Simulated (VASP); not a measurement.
Write the native input for VASP 6.6.1 that does the following.

| Quantity | Value |
| --- | --- |
| Task | single point |
| Functional | PBE |
| Potentials or basis | VASP PAW PBE potentials, release 64 (Mg, O) |
| Cutoff | 520 eV |
| k mesh | 1 × 1 × 14 |
| Occupations | gaussian, width 0.05 eV |
| Spin | no spin polarisation |
| Dipole correction | no |
| Further INCAR settings | LREAL = Auto; ALGO = Normal; EDIFF = 1e-06; NBANDS = 56 |

The structure of MgO lies in POSCAR:

```
MgO
1.0
   17.4000000000      0.0000000000      0.0000000000
    0.0000000000     17.9000000000      0.0000000000
    0.0000000000      0.0000000000      3.3226893190
Mg O
10 10
Direct
    0.7541923408      0.5533094950      0.5000000000
    0.6733686939      0.6883158851      1.0000000000
    0.5263770452      0.7514289692      0.5000000000
    0.3693092546      0.7184631318      1.0000000000
    0.2621288789      0.6020783748      0.5000000000
    0.2458076592      0.4466905050      1.0000000000
    0.3266313061      0.3116841149      0.5000000000
    0.4736229548      0.2485710308      1.0000000000
    0.6306907454      0.2815368682      0.5000000000
    0.7378711211      0.3979216252      1.0000000000
    0.7406688352      0.6039267715      1.0000000000
    0.6318373344      0.7215593225      0.5000000000
    0.4726738649      0.7545984347      1.0000000000
    0.3239523975      0.6903382834      0.5000000000
    0.2424097955      0.5534186948      1.0000000000
    0.2593311648      0.3960732285      0.5000000000
    0.3681626656      0.2784406775      1.0000000000
    0.5273261351      0.2454015653      0.5000000000
    0.6760476025      0.3096617166      1.0000000000
    0.7575902045      0.4465813052      0.5000000000
```

These files were run (other wordings do the same):

INCAR

```
PREC = Accurate ; ENCUT = 520
EDIFF = 1E-6 ; ISMEAR = 0
SIGMA = 0.05 ; LREAL = Auto
LASPH = T ; NELM = 60
ALGO = Normal ; ISIF = 2
LWAVE = F ; LCHARG = T
GGA = PE ; LELF = T
LVHAR = T ; NBANDS = 56
```

KPOINTS

```
Automatic mesh
0
Gamma
  1 1 14
```

Potentials or basis: VASP PAW PBE potentials, release 64 (Mg, O).

Command:

```console
$ cat potpaw_PBE.64/Mg/POTCAR potpaw_PBE.64/O/POTCAR > POTCAR
$ mpirun -np 1 vasp_std > vasp.out
```

Results of the run:

```yaml
Largest_force: 0.015 eV/Å
Band_gap_on_the_k_mesh: 3.16 eV (least direct gap 3.25 eV)
```

Wall time 14 min on 1 thread of Intel(R) Xeon(R) 6975P-C (Granite Rapids), with other jobs on the host, peak memory 1.1 GiB.
